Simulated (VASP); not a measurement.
Write the native input for VASP 6.6.1 that does the following.

- Task: relaxation of shape and atoms at fixed volume
- Functional: PBEsol
- Potentials or basis: VASP PAW PBE potentials, release 64 (Se)
- Cutoff: 600 eV
- k mesh: 12 × 12 × 8
- Occupations: gaussian, width 0.02 eV
- Spin: no spin polarisation
- Dipole correction: no
- Further INCAR settings: ALGO = Normal; EDIFF = 1e-07; IBRION = 2; EDIFFG = -0.01; NSW = 50; ISIF = 4

The structure of Se lies in POSCAR:

```
Se
1.0
    3.9336355725      0.0000000000      0.0000000000
   -1.9668177862      3.4066283350      0.0000000000
    0.0000000000      0.0000000000      5.0783169025
Se
3
Direct
    0.2534650967      0.0000000000      0.3333333333
    0.0000000000      0.2534650967      0.6666666667
    0.7465349033      0.7465349033      0.0000000000
```

One way to write it, as run:

INCAR

```
SYSTEM = Se
PREC     = Accurate       ! precision mode
ENCUT    = 600            ! plane-wave cutoff, eV
EDIFF    = 1E-7           ! SCF threshold, eV
ISMEAR   = 0              ! smearing method
SIGMA    = 0.02           ! smearing width, eV
LREAL    = .FALSE.        ! projectors in reciprocal space
LASPH    = .TRUE.         ! aspherical terms in the spheres
NELM     = 80             ! most SCF steps
ALGO     = Normal         ! electronic algorithm
ISIF     = 4              ! what is computed and relaxed
LWAVE    = .FALSE.        ! write WAVECAR
LCHARG   = .FALSE.        ! write CHGCAR
GGA      = PS             ! functional
IBRION   = 2              ! ionic algorithm
NSW      = 50             ! ionic steps
EDIFFG   = -0.01          ! ionic threshold
```

KPOINTS

```
Automatic mesh
0
G
  12 12 8
  0 0 0
```

Potentials or basis: VASP PAW PBE potentials, release 64 (Se).

The run is started by

```console
$ cat potpaw_PBE.64/Se/POTCAR > POTCAR
$ mpirun -np 1 vasp_std > vasp.out
```

Results of the run:

```json
{
  "Energy gained by relaxing": "4.2 meV/atom",
  "Ionic steps": "4",
  "Pressure after relaxing": "1.8 GPa",
  "Largest force after relaxing": "0.007 eV/Å",
  "Band gap on the k mesh": "0.23 eV"
}
```

Caveat: the PAW data sets were made with another functional, which shifts forces and pressure a little.

Run time: 2 min on 1 thread of AMD EPYC 9R45 96-Core Processor (Zen 5) (shared host), peak memory 0.25 GiB.
